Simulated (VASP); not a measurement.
Here is a VASP 6.6.1 calculation.

Contents of INCAR:

```
SYSTEM = C
PREC     = Accurate       ! precision mode
ENCUT    = 520            ! plane-wave cutoff, eV
EDIFF    = 1E-6           ! SCF threshold, eV
ISMEAR   = 0              ! smearing method
SIGMA    = 0.1            ! smearing width, eV
LREAL    = .FALSE.        ! projectors in reciprocal space
LASPH    = .TRUE.         ! aspherical terms in the spheres
NELM     = 120            ! most SCF steps
ALGO     = Normal         ! electronic algorithm
ISIF     = 2              ! what is computed and relaxed
LWAVE    = .FALSE.        ! write WAVECAR
LCHARG   = .FALSE.        ! write CHGCAR
LDIPOL   = .TRUE.       
IDIPOL   = 3            
DIPOL    = 0.5 0.5 0.500
GGA      = PE             ! functional
IVDW     = 12             ! dispersion correction
NBANDS   = 11             ! bands
GGA_COMPAT= .FALSE.      
NELMDL   = -8
```

The input KPOINTS:

```
regular mesh
0
G
  21 21 1
  0 0 0
```

File POSCAR:

```
C
1.0
    2.3460000000      0.0000000000      0.0000000000
   -1.1730000000      2.0316955973      0.0000000000
    0.0000000000      0.0000000000     28.0000000000
C
2
Direct
    0.3333333333      0.6666666667      0.5076607143
    0.6666666667      0.3333333333      0.4923392857
```

Potentials or basis: VASP PAW PBE potentials, release 64 (C).

Run with:

```bash
$ cat potpaw_PBE.64/C/POTCAR > POTCAR
$ mpirun -np 1 vasp_std > vasp.out
```

(1) Estimate the dispersion energy per atom.

(2) Predict the band gap on the k mesh.

(3) What does it give for the largest force?

Results:

(1) -0.084 eV.

(2) zero (filled and empty bands touch).

(3) 7.352 eV/Å.

Run time: the PBE+D3(BJ) single point behind this (2 atoms in its input) took 1.7 min (wall time) on one MPI rank of Intel Xeon 8481C. The host was shared with other jobs.
